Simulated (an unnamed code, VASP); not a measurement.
## AlAs in VASP and in the unnamed code

The input INCAR:

```
PREC     = Accurate       # precision mode
ENCUT    = 500            # plane-wave cutoff, eV
EDIFF    = 1E-7           # SCF threshold, eV
ISMEAR   = -1             # smearing method
SIGMA    = 0.05           # smearing width, eV
LREAL    = F              # projectors in reciprocal space
LASPH    = T              # aspherical terms in the spheres
NELM     = 120            # most SCF steps
ALGO     = Normal         # electronic algorithm
ISIF     = 3              # what is computed and relaxed
LWAVE    = F              # write WAVECAR
LCHARG   = F              # write CHGCAR
GGA      = RP             # functional
IVDW     = 12             # dispersion correction
IBRION   = 2              # ionic algorithm
NSW      = 80             # ionic steps
EDIFFG   = -0.02          # ionic threshold
GGA_COMPAT= F            
NELMIN   = 4
```

KPOINTS

```
Automatic mesh
0
Gamma
  8 8 8
```

POSCAR

```
AlAs
1.0
    0.0000000000      2.8304000000      2.8304000000
    2.8304000000      0.0000000000      2.8304000000
    2.8304000000      2.8304000000      0.0000000000
As Al
1 1
Direct
    0.7500000000      0.7500000000      0.7500000000
    0.0000000000      0.0000000000      0.0000000000
```

Contents of input.yaml:

```yaml
crystal:
  lattice:
    - [0.0, 2.8304, 2.8304]
    - [2.8304, 0.0, 2.8304]
    - [2.8304, 2.8304, 0.0]
  atoms:
    - { symbol: As, position: [0.75, 0.75, 0.75] }
    - { symbol: Al, position: [0.0, 0.0, 0.0] }
kpoints:
  mp_grid: { grid: [8, 8, 8] }
scf:
  occupations: { method: fermi_dirac, width: 0.05 }
hamiltonian:
  xc: rpbe
  dispersion: d3bj
  pseudopotentials: { kind: all_electron, lapw: { basis_error: 0.001 } }
output:
  forces: true
  stress: true
relax:
  f_tol: 0.02
  max_steps: 60
  cell: {}
```

Alike in both runs: task relaxation of cell and atoms; functional RPBE; dispersion D3(BJ); k mesh 8 × 8 × 8; occupations fermi-dirac, width 0.05 eV; no spin polarisation.

```csv
,VASP,unnamed code
version,VASP 6.6.1,unnamed code
potentials or method,"VASP PAW PBE potentials, release 64 (As, Al), cutoff 500 eV","all-electron LAPW, scalar-relativistic"
```

The unnamed code gave:

```
relaxed volume (Å³/atom)                                     : 20.80
relaxed cell length with the largest relative difference (Å) : 3.889
```

Q: What did VASP give for the same quantities?

A: Relaxed volume (Å³/atom): 20.85; relaxed cell length with the largest relative difference (Å): 3.892.

VASP's potentials were made for PBE, not for RPBE. The unnamed code ran all-electron here, and VASP with PAW potentials.

Cost of the runs:

- unnamed code: 47 s of wall time on 1 thread of an Intel Xeon at 2.5 GHz (Skylake/Cascade Lake), started by `dft run input.yaml --threads 1 --pin off --max-ram 3072MiB --backend cpu --events-out ev --progress --plain --runs-dir out`.

Each run was timed once on a shared host, so it is rough. The unnamed code's time covers its whole relaxation, of 5 steps. The unnamed code was a development build. These times show the scale of the cost.
